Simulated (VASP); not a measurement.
# InAs (Imm2) in VASP: a series of runs

InAs is run at these levels: PBEsol; tasks: single point.

All numbers are computed with VASP 6.6.1; they aren't measurements. Logs are shortened: lines on timing, memory, paths and dates and some standing lists are left out, and cuts for length are marked.

### Step 1. The cell of the first run

The structure is orthorhombic, space group Imm2 (No. 44). Conventional cell: a = 4.262 Å, b = 4.337 Å, c = 6.027 Å, α = 90.00°, β = 90.00°, γ = 90.00°. Within 3.5 Å of In (site symmetry mm2) lie 4 As at 2.62 to 2.63 Å. Within 3.5 Å of As (site symmetry mm2) lie 4 In at 2.62 to 2.63 Å.

### Step 2. Single point, PBEsol (strained cell)

Input file INCAR:

```
PREC = Accurate
ENCUT = 500
EDIFF = 1E-6
ISMEAR = 0
SIGMA = 0.1
LREAL = False
LASPH = True
NELM = 120
ALGO = Normal
ISIF = 2
LWAVE = False
LCHARG = False
GGA = PS
NBANDS = 16
GGA_COMPAT = False
```

Input file KPOINTS:

```
regular mesh
0
Gamma
  10 10 10
```

Input file POSCAR:

```
InAs
1.0
    0.0266293040      3.0400818423      3.0134525383
    3.0400818423      0.0266293040      3.0134525383
    3.0667111463      3.0667111463      0.0000000000
In As
1 1
Direct
    0.0015710528      0.0015710528     -0.0015710528
    0.2484289472      0.2484289472      0.2515710528
```

Potentials or basis: VASP PAW PBE potentials, release 64 (In_d, As).

Command:

```bash
> cat potpaw_PBE.64/In_d/POTCAR potpaw_PBE.64/As/POTCAR > POTCAR
> mpirun -np 1 vasp_std > vasp.out
```

OUTCAR:

```text
PREC = Accurate
   ENCUT = 500
   EDIFF = 1E-6
   ISMEAR = 0
   LREAL = False
   LASPH = True
   NELM = 120
   ISIF = 2
   GGA = PS

 ion  position               nearest neighbor table
   1  0.002  0.002  0.998-   2 2.62   2 2.62   2 2.63   2 2.63
   2  0.248  0.248  0.252-   1 2.62   1 2.62   1 2.63   1 2.63

  LATTYP: Found a body centered orthorhombic cell.
 ALAT       =     4.2616654492
 B/A-ratio  =     1.0176736177
 C/A-ratio  =     1.4142135624

  Lattice vectors:

 A1 = (   3.0400818423,   0.0266293040,  -3.0134525383)
 A2 = (  -3.0400818423,  -0.0266293040,  -3.0134525383)
 A3 = (   0.0266293040,   3.0400818423,   3.0134525383)

Analysis of symmetry for initial positions (statically):
=====================================================================
 Subroutine PRICEL returns:
 Original cell was already a primitive cell.

 Routine SETGRP: Setting up the symmetry group for a
 body centered orthorhombic supercell.

 Subroutine GETGRP returns: Found  4 space group operations
 (whereof  4 operations were pure point group operations)
 out of a pool of  8 trial point group operations.

The static configuration has the point symmetry C_2v.

Analysis of symmetry for dynamics (positions and initial velocities):
=====================================================================
 Subroutine PRICEL returns:
 Original cell was already a primitive cell.

 Routine SETGRP: Setting up the symmetry group for a
 body centered orthorhombic supercell.

 Subroutine GETGRP returns: Found  4 space group operations
 (whereof  4 operations were pure point group operations)
 out of a pool of  8 trial point group operations.

The dynamic configuration has the point symmetry C_2v.

 Subroutine INISYM returns: Found  4 space group operations
 (whereof  4 operations are pure point group operations),
 and found     1 'primitive' translations

----------------------------------------------------------------------------------------

                                     Primitive cell

  volume of cell :      55.6970

  direct lattice vectors                    reciprocal lattice vectors
     0.026629304  3.040081842  3.013452538    -0.165922640  0.165922640  0.165922640
     3.040081842  0.026629304  3.013452538     0.165922640 -0.165922640  0.165922640
     3.066711146  3.066711146  0.000000000     0.163041113  0.163041113 -0.165922640

  length of vectors
     4.280619456  4.280619456  4.336984495     0.287386442  0.287386442  0.284068886

  position of ions in fractional coordinates (direct lattice)
     0.001571053  0.001571053  0.998428947
     0.248428947  0.248428947  0.251571053

  ion indices of the primitive-cell ions
   primitive index   ion index
                 1           1
                 2           2

----------------------------------------------------------------------------------------

 KPOINTS: regular mesh

Automatic generation of k-mesh.
 Grid dimensions read from file:
 generate k-points for:   10   10   10

 Generating k-lattice:

  Cartesian coordinates                     Fractional coordinates (reciprocal lattice)
    -0.016592264  0.016592264  0.016592264     0.100000000  0.000000000  0.000000000
     0.016592264 -0.016592264  0.016592264     0.000000000  0.100000000  0.000000000
     0.016304111  0.016304111 -0.016592264    -0.000000000 -0.000000000  0.100000000

  Length of vectors
     0.028738644  0.028738644  0.028406889

  Shift w.r.t. Gamma in fractional coordinates (k-lattice)
     0.000000000  0.000000000  0.000000000

 Subroutine IBZKPT returns following result:
 ===========================================

 Found    171 irreducible k-points:

 Following reciprocal coordinates:
            Coordinates               Weight
  0.000000  0.000000  0.000000      1.000000
  0.100000  0.000000  0.000000      4.000000
  0.200000  0.000000  0.000000      4.000000
  0.300000  0.000000  0.000000      4.000000
  0.400000  0.000000  0.000000      4.000000
  0.500000  0.000000  0.000000      2.000000
[... 16 lines left out ...]
  0.300000  0.300000  0.000000      2.000000
  0.400000  0.300000  0.000000      4.000000
 [... further k-points ...]
   k-points           NKPTS =    171   k-points in BZ     NKDIM =    171   number of bands    NBANDS=     16
   number of dos      NEDOS =    301   number of ions     NIONS =      2
   total plane-waves  NPLWV =  32768
   dimension x,y,z NGX =    32 NGY =   32 NGZ =   32
   dimension x,y,z NGXF=    64 NGYF=   64 NGZF=   64
   ions per type =               1   1
   NGX,Y,Z   is equivalent  to a cutoff of  12.43, 12.43, 12.27 a.u.
   NGXF,Y,Z  is equivalent  to a cutoff of  24.86, 24.86, 24.53 a.u.
 SYSTEM =  unknown system
   PREC   = accura    normal or accurate (medium, high low for compatibility)
   ISTART =      0    job   : 0-new  1-cont  2-samecut
   ICHARG =      2    charge: 1-file 2-atom 10-const
   ISPIN  =      1    spin polarized calculation?
   LNONCOLLINEAR =      F non collinear calculations
   LSORBIT =      F    spin-orbit coupling
   LASPH  =      T    aspherical Exc in radial PAW
   ENCUT  =  500.0 eV  36.75 Ry    6.06 a.u.   7.80  7.80  7.91*2*pi/ulx,y,z
   NELM   =    120;   NELMIN=  2; NELMDL= -5     # of ELM steps
   EDIFF  = 0.1E-05   stopping-criterion for ELM
   LREAL  =      F    real-space projection
   EDIFFG = 0.1E-04   stopping-criterion for IOM
   NSW    =      0    number of steps for IOM
   IBRION =     -1    ionic relax: 0-MD 1-quasi-New 2-CG
   NFREE  =      0    steps in history (QN), initial steepest desc. (CG)
   ISIF   =      2    stress and relaxation
   ISYM   =      2    0-nonsym 1-usesym 2-fastsym
   POTIM  = 0.5000    time-step for ionic-motion
   TEBEG  =    0.0;   TEEND  =   0.0 temperature during run
   PSTRESS=    0.0 pullay stress
   NELECT =      18.0000    total number of electrons
   NUPDOWN=      -1.0000    fix difference up-down
   EMIN   =  10.00;   EMAX   =-10.00  energy-range for DOS
   EFERMI =   0.00;   METHOD = LEGACY
   ISMEAR =     0;   SIGMA  =   0.10  broadening in eV -4-tet -1-fermi 0-gaus
   EFERMI_NEDOS =   21; number of points for ismear=-14 and -15
   IALGO  =     38    algorithm
   IMIX   =      4    mixing-type and parameters
     AMIX     =   0.40;   BMIX     =  1.00
     AMIX_MAG =   1.60;   BMIX_MAG =  1.00
  volume/ion in A,a.u.               =      27.85       187.93
  Fermi-wavevector in a.u.,A,eV,Ry     =   1.123454  2.123019 17.172566  1.262148
  Thomas-Fermi vector in A             =   2.260120
   LORBIT       =      0    0 simple, 1 ext, 2 COOP (PROOUT), +10 PAW based schemes
   GGA     = PS    functional components
   LHFCALC =     F    Hartree Fock is set to
   AEXX    =    0.0000 exact exchange contribution
   IVDW    =     0    specifies the selected vdW correction
   LEPSILON=     F    determine dielectric tensor
   LRPA    =     F    only Hartree local field effects (RPA)
 non-spin polarized calculation
 Gauss-broadening in eV      SIGMA  =   0.10
  energy-cutoff  :      500.00
  volume of cell :       55.70
 maximum number of plane-waves:      1431
   NGX = 15   NGY = 15   NGZ = 15

 number of electron      17.9999994 magnetization

 Free energy of the ion-electron system (eV)
  ---------------------------------------------------
  ext. energy  EPLUGINS =         0.00000000
  ---------------------------------------------------
  free energy    TOTEN  =        -8.48570162 eV

  energy without entropy =       -8.48551144  energy(sigma->0) =       -8.48560653

 E-fermi :   4.3553     XC(G=0):  -9.2519

 val. band max:        4.3432793474   @ k =   0.0000   0.0000   0.0000
 cond. band min:       5.0790036186   @ k =   0.5000   0.0000   0.0000
 fundamental gap:      0.7357242712
 Fermi energy:         4.3553294361

 k-point     1 :       0.0000    0.0000    0.0000
  band No.  band energies     occupation
      1     -10.0213      2.00000
      2     -10.0209      2.00000
      3     -10.0182      2.00000
      4      -9.8960      2.00000
      5      -9.8948      2.00000
      6      -7.5442      2.00000
[... 8 lines left out ...]
     15      13.8720      0.00000
     16      14.0134      0.00000

 k-point     2 :       0.1000    0.0000    0.0000
  band No.  band energies     occupation
      1     -10.0342      2.00000
      2     -10.0170      2.00000
      3     -10.0152      2.00000
      4      -9.8961      2.00000
      5      -9.8950      2.00000
      6      -7.4388      2.00000
[... 8 lines left out ...]
     15      13.1087      0.00000
     16      13.2619      0.00000

 k-point     3 :       0.2000    0.0000    0.0000
  band No.  band energies     occupation
      1     -10.0684      2.00000
      2     -10.0073      2.00000
      3     -10.0058      2.00000
      4      -9.8956      2.00000
      5      -9.8946      2.00000
      6      -7.1399      2.00000
[... 8 lines left out ...]
     15      12.6580      0.00000
     16      12.8072      0.00000

 k-point     4 :       0.3000    0.0000    0.0000
  band No.  band energies     occupation
      1     -10.1078      2.00000
      2      -9.9973      2.00000
      3      -9.9959      2.00000
      4      -9.8931      2.00000
      5      -9.8923      2.00000
      6      -6.7043      2.00000
[... 8 lines left out ...]
     15      12.9337      0.00000
     16      13.1093      0.00000

 k-point     5 :       0.4000    0.0000    0.0000
  band No.  band energies     occupation
      1     -10.1378      2.00000
      2      -9.9909      2.00000
      3      -9.9896      2.00000
      4      -9.8891      2.00000
      5      -9.8885      2.00000
      6      -6.2611      2.00000
[... 8 lines left out ...]
     15      13.9408      0.00000
     16      14.1158      0.00000

 k-point     6 :       0.5000    0.0000    0.0000
  band No.  band energies     occupation
      1     -10.1488      2.00000
      2      -9.9889      2.00000
      3      -9.9877      2.00000
      4      -9.8871      2.00000
      5      -9.8866      2.00000
      6      -6.0551      2.00000
[... 8 lines left out ...]
     15      14.9071      0.00000
     16      15.0756      0.00000

 k-point     7 :       0.1000    0.1000    0.0000
  band No.  band energies     occupation
      1     -10.0402      2.00000
      2     -10.0140      2.00000
      3     -10.0132      2.00000
      4      -9.8991      2.00000
      5      -9.8926      2.00000
      6      -7.4048      2.00000
[... 8 lines left out ...]
     15      12.5869      0.00000
     16      13.9819      0.00000

 k-point     8 :       0.2000    0.1000    0.0000
  band No.  band energies     occupation
      1     -10.0683      2.00000
      2     -10.0059      2.00000
      3     -10.0035      2.00000
      4      -9.9016      2.00000
      5      -9.8904      2.00000
      6      -7.1714      2.00000
[... 8 lines left out ...]
     15      13.3611      0.00000
     16      13.5785      0.00000

 k-point     9 :       0.3000    0.1000    0.0000
  band No.  band energies     occupation
      1     -10.1039      2.00000
      2      -9.9969      2.00000
      3      -9.9928      2.00000
      4      -9.9016      2.00000
      5      -9.8879      2.00000
      6      -6.7795      2.00000
[... 8 lines left out ...]
     15      13.3306      0.00000
     16      13.6325      0.00000
[... 172 lines left out ...]
 k-point    19 :       0.5000    0.2000    0.0000
  band No.  band energies     occupation
      1     -10.1604      2.00000
      2      -9.9793      2.00000
      3      -9.9696      2.00000
      4      -9.9047      2.00000
      5      -9.8832      2.00000
      6      -5.9085      2.00000
[... 8 lines left out ...]
     15      15.0069      0.00000
     16      15.0815      0.00000

 k-point    20 :      -0.4000    0.2000    0.0000
  band No.  band energies     occupation
      1     -10.1598      2.00000
      2      -9.9805      2.00000
      3      -9.9718      2.00000
      4      -9.8973      2.00000
      5      -9.8892      2.00000
      6      -5.8491      2.00000
[... 8 lines left out ...]
     15      13.6045      0.00000
     16      14.7833      0.00000

 k-point    21 :      -0.3000    0.2000    0.0000
  band No.  band energies     occupation
      1     -10.1452      2.00000
      2      -9.9829      2.00000
      3      -9.9794      2.00000
      4      -9.8961      2.00000
      5      -9.8922      2.00000
      6      -6.1348      2.00000
[... 8 lines left out ...]
     15      13.9110      0.00000
     16      15.2994      0.00000

 k-point    22 :      -0.2000    0.2000    0.0000
  band No.  band energies     occupation
      1     -10.1203      2.00000
      2      -9.9912      2.00000
      3      -9.9873      2.00000
      4      -9.8995      2.00000
      5      -9.8904      2.00000
      6      -6.5551      2.00000
[... 8 lines left out ...]
     15      14.0779      0.00000
     16      14.8679      0.00000

 k-point    23 :       0.3000    0.3000    0.0000
  band No.  band energies     occupation
      1     -10.1481      2.00000
      2      -9.9702      2.00000
      3      -9.9672      2.00000
      4      -9.9206      2.00000
      5      -9.8795      2.00000
      6      -6.4323      2.00000
[... 8 lines left out ...]
     15      14.8178      0.00000
     16      16.0408      0.00000

 k-point    24 :       0.4000    0.3000    0.0000
  band No.  band energies     occupation
      1     -10.1691      2.00000
      2      -9.9630      2.00000
      3      -9.9572      2.00000
      4      -9.9234      2.00000
      5      -9.8771      2.00000
      6      -6.0805      2.00000
[... 8 lines left out ...]
     15      15.2965      0.00000
     16      16.2425      0.00000

 [... further k-points ...]

------------------------ aborting loop because EDIFF is reached ----------------------------------------

  FORCE on cell =-STRESS in cart. coord.  units (eV):
  Direction    XX          YY          ZZ          XY          YZ          ZX
  --------------------------------------------------------------------------------------
  -------------------------------------------------------------------------------------
  Total        0.2426412      0.2426412      0.3422418     -0.2128428      0.0000000      0.0000000
  in kB        6.9798081      6.9798081      9.8449183     -6.1226298      0.0000000      0.0000000
  external PRESSURE =       7.9348449 kB  Pullay stress =       0.0000000 kB

 VOLUME and BASIS-vectors are now :
 -----------------------------------------------------------------------------
  energy-cutoff  :      500.00
  volume of cell :       55.70
      direct lattice vectors                 reciprocal lattice vectors
     0.026629304  3.040081842  3.013452538    -0.165922640  0.165922640  0.165922640
     3.040081842  0.026629304  3.013452538     0.165922640 -0.165922640  0.165922640
     3.066711146  3.066711146  0.000000000     0.163041113  0.163041113 -0.165922640

 POSITION                                       TOTAL-FORCE (eV/Angst)
 -----------------------------------------------------------------------------------
      3.06671      3.06671      0.00947         0.000000      0.000000     -0.001368
      1.53336      1.53336      1.49726        -0.000000     -0.000000      0.001368
 -----------------------------------------------------------------------------------
    total drift:                               -0.000000     -0.000000      0.000578

  FREE ENERGIE OF THE ION-ELECTRON SYSTEM (eV)
  ---------------------------------------------------
  free  energy   TOTEN  =        -8.4857016248 eV

  energy  without entropy=       -8.4855114355  energy(sigma->0) =       -8.48560653
```

Wall time 2.3 min (1 thread of Intel Xeon 8259CL, shared host); peak memory 0.29 GiB.

Results:

```
Free energy            : -8.4857 eV
Pressure               : 0.8 GPa
Band gap on the k mesh : 0.02 eV
```

Stress tensor (GPa, compression positive):
```
 0.70 -0.61  0.00
-0.61  0.70  0.00
 0.00  0.00  0.98
```

Levels at points of the mesh, in eV from the valence-band top:
```
           k point  band 6  band 7  band 8  band 9  band 10  band 11  band 12  band 13
(0.00, 0.00, 0.00)  -11.87   -0.36   -0.10    0.00     0.02     3.75     3.82     3.92
(0.50, 0.00, 0.00)  -10.38   -5.78   -1.11   -0.99     0.75     4.51     4.59     6.65
(0.50, 0.50, 0.00)   -9.85   -5.85   -2.47   -2.29     1.36     1.93     9.05     9.11
(0.00, 0.00, 0.50)  -10.43   -5.83   -0.98   -0.98     0.90     4.62     4.65     6.70
(0.50, 0.00, 0.50)   -9.88   -5.89   -2.33   -2.33     1.44     1.98     8.85     9.16
```

Caveat: the cell differs from its parent crystal (strained cell); the smearing spreads over this small gap; semilocal functionals underestimate gaps, and a narrow one can read as zero; the PAW data sets were made with another functional, which shifts forces and pressure a little; spin-orbit coupling is left out, which moves the levels of the heavy elements.

### Step 3. Single point, PBEsol

Input file INCAR:

```
SYSTEM = InAs
ALGO = Normal
EDIFF = 1E-6
ENCUT = 500
GGA = PS
GGA_COMPAT = .False.
ISIF = 2
ISMEAR = 0
LASPH = .True.
LCHARG = .True.
LELF = .True.
LREAL = .False.
LVHAR = .True.
LWAVE = .False.
NBANDS = 16
NELM = 120
PREC = Accurate
SIGMA = 0.01
```

Input file KPOINTS:

```
k-points
0
Gamma
  10 10 10
  0 0 0
```

POSCAR is that of step 2.

Potentials or basis: VASP PAW PBE potentials, release 64 (In_d, As).

Command:

```bash
> cat potpaw_PBE.64/In_d/POTCAR potpaw_PBE.64/As/POTCAR > POTCAR
> mpirun -np 1 vasp_std > vasp.out
```

Wall time 2.6 min (1 thread of Intel Xeon 8259CL, shared host); peak memory 0.29 GiB.

The run converged. Its results:

```yaml
Free_energy: -8.4856 eV
Pressure: 0.8 GPa
Band_gap_on_the_k_mesh: 0.02 eV
```

Stress tensor (GPa, compression positive):
```
 0.69 -0.61  0.00
-0.61  0.69  0.00
 0.00  0.00  0.99
```

Levels at points of the mesh, in eV from the valence-band top:
| k point | band 7 | band 8 | band 9 | band 10 | band 11 | band 12 |
| --- | --- | --- | --- | --- | --- | --- |
| (0.00, 0.00, 0.00) | -0.36 | -0.10 | 0.00 | 0.02 | 3.75 | 3.82 |
| (0.50, 0.00, 0.00) | -5.78 | -1.11 | -0.99 | 0.75 | 4.51 | 4.59 |
| (0.50, 0.50, 0.00) | -5.85 | -2.47 | -2.29 | 1.36 | 1.93 | 9.05 |
| (0.00, 0.00, 0.50) | -5.83 | -0.98 | -0.98 | 0.90 | 4.61 | 4.65 |
| (0.50, 0.00, 0.50) | -5.89 | -2.33 | -2.33 | 1.44 | 1.98 | 8.85 |

Caveat: semilocal functionals underestimate gaps, and a narrow one can read as zero; the PAW data sets were made with another functional, which shifts forces and pressure a little; spin-orbit coupling is left out, which moves the levels of the heavy elements.

### Step 4. Single point, PBEsol

Input file INCAR:

```
PREC = Accurate ; ENCUT = 500
EDIFF = 1E-6 ; ISMEAR = 0
SIGMA = 0.01 ; LREAL = False
LASPH = True ; NELM = 120
ALGO = Normal ; ISIF = 2
LWAVE = False ; LCHARG = True
GGA = PS ; LELF = True
LVHAR = True ; NBANDS = 16
GGA_COMPAT = False
```

Input file KPOINTS:

```
Automatic mesh
0
Gamma
  10 10 10
```

POSCAR is that of step 3.

Command:

```bash
> cat potpaw_PBE.64/In_d/POTCAR potpaw_PBE.64/As/POTCAR > POTCAR
> mpirun -np 1 vasp_std > vasp.out
```

Run time: 2.5 min. Hardware: 1 thread of Intel Xeon 8259CL, shared host; peak memory 0.29 GiB.

The run converged. Its results:

```yaml
Free_energy: -8.4856 eV
Pressure: 0.8 GPa
Band_gap_on_the_k_mesh: 0.02 eV
```

Stress tensor (GPa, compression positive):
```
 0.69 -0.61  0.00
-0.61  0.69  0.00
 0.00  0.00  0.99
```

Levels at points of the mesh, in eV from the valence-band top:
```
           k point  band 5  band 6  band 7  band 8  band 9  band 10  band 11  band 12  band 13  band 14
(0.00, 0.00, 0.00)  -14.22  -11.87   -0.36   -0.10    0.00     0.02     3.75     3.82     3.92     7.27
(0.50, 0.00, 0.00)  -14.21  -10.38   -5.78   -1.11   -0.99     0.75     4.51     4.59     6.65     8.88
(0.50, 0.50, 0.00)  -14.20   -9.85   -5.85   -2.47   -2.29     1.36     1.93     9.05     9.11     9.17
(0.00, 0.00, 0.50)  -14.21  -10.43   -5.83   -0.98   -0.98     0.90     4.61     4.65     6.70     8.79
(0.50, 0.00, 0.50)  -14.20   -9.88   -5.89   -2.33   -2.33     1.44     1.98     8.85     9.16     9.21
```

Caveat: semilocal functionals underestimate gaps, and a narrow one can read as zero; the PAW data sets were made with another functional, which shifts forces and pressure a little; spin-orbit coupling is left out, which moves the levels of the heavy elements.

The gap in the log of VASP goes by the Fermi energy; the results here count the filled bands.